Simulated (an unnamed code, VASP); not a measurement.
# One calculation of BaTe, two programs

```
CELL_PARAMETERS angstrom
0.00000 3.51230 3.41000
3.51230 0.00000 3.41000
3.51230 3.51230 0.00000
ATOMIC_POSITIONS crystal
Ba 0.00000 0.00000 0.00000
Te 0.50000 0.50000 0.50000
```

Change from the starting cell: x and y stretched by +3 %, z held.

Alike in both runs: task single point; functional PBE; k mesh 10 × 10 × 10; occupations fermi-dirac, width 0.05 eV; no spin polarisation.

```csv
,VASP,unnamed code
version,VASP 6.6.1,unnamed code
potentials or method,"VASP PAW PBE potentials, release 64 (Ba_sv, Te), cutoff 520 eV","all-electron LAPW, scalar-relativistic"
```

|  | VASP | unnamed code | unnamed code less VASP |
| --- | --- | --- | --- |
| pressure (GPa) | 1.9 | 1.6 | -0.35 |
| traceless stress, the component that is largest in VASP (GPa) | 1.59 | 1.51 | -0.086 |

The unnamed code ran all-electron here, and VASP with PAW potentials.

Spin-orbit coupling is off throughout.
